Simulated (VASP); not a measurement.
# Zr3SiC (an interface model) in VASP: relaxation of the atoms with PBE+D3(BJ)

Aim: the relaxation of the atoms of Zr3SiC (an interface model) with PBE+D3(BJ).

Everything below comes from runs of VASP 6.6.1. Logs are shortened: lines on timing, memory, paths and dates and some standing lists are left out, and cuts for length are marked.

## Step 1: The cell of the first run

The cell holds layers of an interface, 5 atoms: a = 3.091 Å, b = 3.091 Å, c = 22.005 Å, α = 90.00°, β = 90.00°, γ = 120.00°.

## Step 2: Relaxation of the atoms, PBE+D3(BJ)

Contents of INCAR:

```
ALGO = Normal
DIPOL = 0.5 0.5 0.532
EDIFF = 1E-7
EDIFFG = -0.02
ENCUT = 520
GGA = PE
GGA_COMPAT = False
IBRION = 2
IDIPOL = 3
ISIF = 2
ISMEAR = 1
IVDW = 12
LASPH = True
LCHARG = False
LDIPOL = True
LREAL = False
LWAVE = False
NELM = 120
NELMDL = -8
NELMIN = 4
NSW = 80
PREC = Accurate
SIGMA = 0.1
```

Contents of KPOINTS:

```
k-points
0
Gamma
  12 12 1
```

Contents of POSCAR:

```
Zr3SiC
1.0
    3.0912746496      0.0000000000      0.0000000000
   -1.5456373248      2.6771223766      0.0000000000
    0.0000000000      0.0000000000     22.0049972221
Zr Si C
3 1 1
Selective dynamics
Direct
    0.3333333333      0.6666666667      0.3181095607  F F F
    0.6666666667      0.3333333333      0.4320344214  T T T
    0.3333333333      0.6666666667      0.5528086825  T T T
    0.3333333333      0.6666666667      0.6789452620  T T T
    1.0000000000      0.0000000000      0.6805060240  T T T
```

Potentials or basis: VASP PAW PBE potentials, release 64 (Zr_sv, Si, C).

Command:

```
> cat potpaw_PBE.64/Zr_sv/POTCAR potpaw_PBE.64/Si/POTCAR potpaw_PBE.64/C/POTCAR > POTCAR
> mpirun -np 1 vasp_std > vasp.out
```

OUTCAR:

```text
EDIFF = 1E-7
   EDIFFG = -0.02
   ENCUT = 520
   GGA = PE
   IBRION = 2
   ISIF = 2
   ISMEAR = 1
   IVDW = 12
   LASPH = True
   LREAL = False
   NELM = 120
   NELMDL = -8
   NELMIN = 4
   NSW = 80
   PREC = Accurate
 IVDW          = 12

 ion  position               nearest neighbor table
   1  0.333  0.667  0.318-   2 3.08   2 3.08   2 3.08
   2  0.667  0.333  0.432-   1 3.08   1 3.08   1 3.08   3 3.20   3 3.20   3 3.20
   3  0.333  0.667  0.553-   4 2.78   2 3.20   2 3.20   2 3.20
   4  0.333  0.667  0.679-   5 1.79   5 1.79   5 1.79   3 2.78
   5  0.000  0.000  0.681-   4 1.79   4 1.79   4 1.79

  LATTYP: Found a hexagonal cell.
 ALAT       =     3.0912746496
 C/A-ratio  =     7.1184219186

  Lattice vectors:

 A1 = (   3.0912746496,   0.0000000000,   0.0000000000)
 A2 = (  -1.5456373248,   2.6771223766,   0.0000000000)
 A3 = (   0.0000000000,   0.0000000000,  22.0049972221)

Analysis of symmetry for initial positions (statically):
=====================================================================
 Subroutine PRICEL returns:
 Original cell was already a primitive cell.

 Routine SETGRP: Setting up the symmetry group for a
 hexagonal supercell.

 Subroutine GETGRP returns: Found  6 space group operations
 (whereof  6 operations were pure point group operations)
 out of a pool of 24 trial point group operations.

The static configuration has the point symmetry C_3v.

Analysis of symmetry for dynamics (positions and initial velocities):
=====================================================================
 Subroutine PRICEL returns:
 Original cell was already a primitive cell.

 Routine SETGRP: Setting up the symmetry group for a
 hexagonal supercell.

 Subroutine GETGRP returns: Found  6 space group operations
 (whereof  6 operations were pure point group operations)
 out of a pool of 24 trial point group operations.

The dynamic configuration has the point symmetry C_3v.

Analysis of constrained symmetry for selective dynamics:
=====================================================================
 Subroutine PRICEL returns:
 Original cell was already a primitive cell.

 Routine SETGRP: Setting up the symmetry group for a
 hexagonal supercell.

 Subroutine GETGRP returns: Found  6 space group operations
 (whereof  6 operations were pure point group operations)
 out of a pool of 24 trial point group operations.

The constrained configuration has the point symmetry C_3v.

 Subroutine INISYM returns: Found  6 space group operations
[... 98 lines left out ...]
   LREAL  =      F    real-space projection
   EDIFFG = -.2E-01   stopping-criterion for IOM
   NSW    =     80    number of steps for IOM
   IBRION =      2    ionic relax: 0-MD 1-quasi-New 2-CG
   NFREE  =      1    steps in history (QN), initial steepest desc. (CG)
   ISIF   =      2    stress and relaxation
   ISYM   =      2    0-nonsym 1-usesym 2-fastsym
   POTIM  = 0.5000    time-step for ionic-motion
   TEBEG  =    0.0;   TEEND  =   0.0 temperature during run
   PSTRESS=    0.0 pullay stress
   NELECT =      44.0000    total number of electrons
   NUPDOWN=      -1.0000    fix difference up-down
   EMIN   =  10.00;   EMAX   =-10.00  energy-range for DOS
   EFERMI =   0.00;   METHOD = LEGACY
   ISMEAR =     1;   SIGMA  =   0.10  broadening in eV -4-tet -1-fermi 0-gaus
   EFERMI_NEDOS =   21; number of points for ismear=-14 and -15
   IALGO  =     38    algorithm
   IMIX   =      4    mixing-type and parameters
     AMIX     =   0.40;   BMIX     =  1.00
     AMIX_MAG =   1.60;   BMIX_MAG =  1.00
  volume/ion in A,a.u.               =      36.42       245.78
  Fermi-wavevector in a.u.,A,eV,Ry     =   1.019647  1.926854 14.145716  1.039681
  Thomas-Fermi vector in A             =   2.153173
   LORBIT       =      0    0 simple, 1 ext, 2 COOP (PROOUT), +10 PAW based schemes
   GGA     = PE    functional components
   LHFCALC =     F    Hartree Fock is set to
   AEXX    =    0.0000 exact exchange contribution
   IVDW    =    12    specifies the selected vdW correction
   LEPSILON=     F    determine dielectric tensor
   LRPA    =     F    only Hartree local field effects (RPA)
 conjugate gradient relaxation of ions
 non-spin polarized calculation
 Methfessel and Paxton  Order N= 1 SIGMA  =   0.10
  energy-cutoff  :      520.00
  volume of cell :      182.11
 maximum number of plane-waves:      4924
 NGX is ok and might be reduce to    24
   NGX = 11   NGY = 11   NGZ = 81

 dipolmoment           0.000000      0.000000      0.123190 electrons x Angstroem

--------------------------------------- Ionic step        1  -------------------------------------------

 number of electron      44.0000000 magnetization

 Free energy of the ion-electron system (eV)
  ---------------------------------------------------
  ext. energy  EPLUGINS =         0.00000000
  ---------------------------------------------------
  free energy    TOTEN  =       -37.83211937 eV

  energy without entropy =      -37.83449577  energy(sigma->0) =      -37.83291150

------------------------ aborting loop because EDIFF is reached ----------------------------------------

 Edisp (eV)   -1.77908

 E8    (eV) :    -0.8805
[... 120 lines left out ...]
--------------------------------------- Ionic step        4  -------------------------------------------

 number of electron      44.0000001 magnetization

 dipolmoment           0.000000      0.000000     -0.048117 electrons x Angstroem

 Free energy of the ion-electron system (eV)
  ---------------------------------------------------
  ext. energy  EPLUGINS =         0.00000000
  ---------------------------------------------------
  free energy    TOTEN  =       -37.83576857 eV

  energy without entropy =      -37.83815834  energy(sigma->0) =      -37.83656516

 E-fermi :   2.7542     XC(G=0):  -6.2208

 val. band max:        2.7427795248   @ k =   0.4167   0.1667   0.0000
 cond. band min:       2.7843125019   @ k =   0.3333   0.2500   0.0000
 fundamental gap:      0.0415329771
 Fermi energy:         2.7541539708

 k-point     1 :       0.0000    0.0000    0.0000
  band No.  band energies     occupation
      1     -46.0340      2.00000
      2     -46.0001      2.00000
      3     -45.6928      2.00000
      4     -24.4206      2.00000
      5     -24.1413      2.00000
      6     -23.5294      2.00000
[... 540 lines left out ...]
     25       3.0188     -0.00118
     26       3.0321     -0.00061

------------------------ aborting loop because EDIFF is reached ----------------------------------------

 vacuum level on the upper side and lower side of the slab       (xc-potential included)        -0.779         0.175

 Edisp (eV)   -1.77688

 E8    (eV) :    -0.8795

  FORCE on cell =-STRESS in cart. coord.  units (eV):
  Direction    XX          YY          ZZ          XY          YZ          ZX
  --------------------------------------------------------------------------------------
  -------------------------------------------------------------------------------------
  Total       2.03790     2.03790     0.24572     0.00000     0.00000     0.00000
  in kB      17.92946    17.92946     2.16183     0.00000     0.00000     0.00000
  external pressure =       12.67 kB  Pullay stress =        0.00 kB
[... 20 lines left out ...]
  FREE ENERGIE OF THE ION-ELECTRON SYSTEM (eV)
  ---------------------------------------------------
  free  energy   TOTEN  =       -39.6126464901 eV

  energy  without entropy=      -39.6150362626  energy(sigma->0) =      -39.61344308

 reached required accuracy - stopping structural energy minimisation

 vacuum level on the upper side and lower side of the slab         5.742         6.718
```

OSZICAR:

```text
N       E                     dE             d eps       ncg     rms          rms(c)
DAV:   1     0.429513930767E+03    0.42951E+03   -0.22750E+04  1116   0.151E+03
DAV:   2    -0.438346809770E+00   -0.42995E+03   -0.42472E+03  1240   0.424E+02
DAV:   3    -0.387523306992E+02   -0.38314E+02   -0.37643E+02  1730   0.927E+01
DAV:   4    -0.418056389434E+02   -0.30533E+01   -0.30385E+01  1448   0.264E+01
[... 59 lines left out ...]
DAV:   4    -0.378357800030E+02   -0.11804E-04   -0.14348E-04  1382   0.476E-02    0.188E-02
DAV:   5    -0.378357691389E+02    0.10864E-04   -0.53932E-05  1300   0.283E-02    0.815E-03
DAV:   6    -0.378357685913E+02    0.54753E-06   -0.17791E-05  1478   0.149E-02    0.299E-03
DAV:   7    -0.378357684833E+02    0.10804E-06   -0.33878E-06  1148   0.679E-03    0.167E-03
DAV:   8    -0.378357685666E+02   -0.83353E-07   -0.22704E-07   868   0.222E-03
   4 F= -.39612646E+02 E0= -.39613443E+02  d E =-.144951E-02
```

CONTCAR:

```text
Zr3SiC
   1.00000000000000
     3.0912746495999999    0.0000000000000000    0.0000000000000000
    -1.5456373247999999    2.6771223765999999    0.0000000000000000
     0.0000000000000000    0.0000000000000000   22.0049972220999983
  Zr              Si              C
     3     1     1
Selective dynamics
Direct
     0.3333333332999970    0.6666666667000030    0.3181095607000017   F   F   F
     0.6666666667000030    0.3333333332999970    0.4314099782856099   T   T   T
     0.3333333332999970    0.6666666667000030    0.5526896294684229   T   T   T
     0.3333333332999970    0.6666666667000030    0.6797435108061541   T   T   T
     0.0000000000000000    0.0000000000000000    0.6804190939648221   T   T   T

  0.00000000E+00  0.00000000E+00  0.00000000E+00
  0.00000000E+00  0.00000000E+00  0.00000000E+00
  0.00000000E+00  0.00000000E+00  0.00000000E+00
  0.00000000E+00  0.00000000E+00  0.00000000E+00
  0.00000000E+00  0.00000000E+00  0.00000000E+00
```

It took 7.6 min on 1 thread of Intel Xeon 8259CL, shared host; peak memory 0.37 GiB.

What came out:

```
Free energy                : -39.6126 eV
Energy gained by relaxing  : 0.3 meV/atom
Ionic steps                : 4
Band gap on the k mesh     : zero (bands 22 and 23 overlap by 0.86 eV)
Dispersion energy per atom : -0.355 eV
```

Step by step:
```csv
step,energy change (eV),largest force on free atoms (eV/Å),pressure (GPa)
1,0.0000,0.1017,1.30
2,-0.0007,0.0763,1.29
3,-0.0014,0.0259,1.26
4,-0.0014,0.0153,1.27
```

Final structure:
```
CELL_PARAMETERS angstrom
3.09127 0.00000 0.00000
-1.54564 2.67712 0.00000
0.00000 0.00000 22.00500
ATOMIC_POSITIONS crystal
Zr 0.33333 0.66667 0.31811
Zr 0.66667 0.33333 0.43141
Zr 0.33333 0.66667 0.55269
Si 0.33333 0.66667 0.67974
C 0.00000 0.00000 0.68042
```

Levels at points of the mesh, in eV from the Fermi level:
```
           k point  band 20  band 21  band 22  band 23  band 24  band 25
(0.00, 0.00, 0.00)    -0.34     0.15     0.64     0.96     0.96     1.05
(0.50, 0.00, 0.00)    -1.72    -1.42    -0.19    -0.15     1.13     1.38
```

The gap in the log of VASP goes by the Fermi energy; the results here count the filled bands.